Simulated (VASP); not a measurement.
A run of VASP 6.6.1 is set up as follows.

Contents of INCAR:

```
PREC = Accurate ; ENCUT = 520
EDIFF = 1E-6 ; ISMEAR = -1
SIGMA = 0.1 ; LREAL = F
LASPH = T ; NELM = 60
ALGO = Normal ; ISIF = 2
LWAVE = F ; LCHARG = F
GGA = PS ; NBANDS = 13
```

KPOINTS

```
regular mesh
0
Gamma
  10 10 10
```

POSCAR

```
Te
1.0
    0.0000000000      3.3816221436      3.3816221436
    3.3816221436      0.0000000000      3.3816221436
    3.3816221436      3.3816221436      0.0000000000
Te
2
Direct
   -0.1250000000     -0.1250000000     -0.1250000000
    0.1250000000      0.1250000000      0.1250000000
```

Potentials or basis: VASP PAW PBE potentials, release 64 (Te).

Command:

```sh
$ cat potpaw_PBE.64/Te/POTCAR > POTCAR
$ mpirun -np 1 vasp_std > vasp.out
```

Q: What does it give for the band gap on the k mesh?

A: Zero (bands 6 and 7 overlap by 1.21 eV).

Q: Estimate the pressure.

A: 5.2 GPa.

Caveat: the cell stands under pressure; the PAW data sets were made with another functional, which shifts forces and pressure a little; spin-orbit coupling is left out, which moves the levels of the heavy elements.

Run time: the PBEsol single point behind this (2 atoms in its input) took 22 s (wall time) on one MPI rank of Intel Xeon Platinum 8488C (Sapphire Rapids). The host was shared with other jobs.
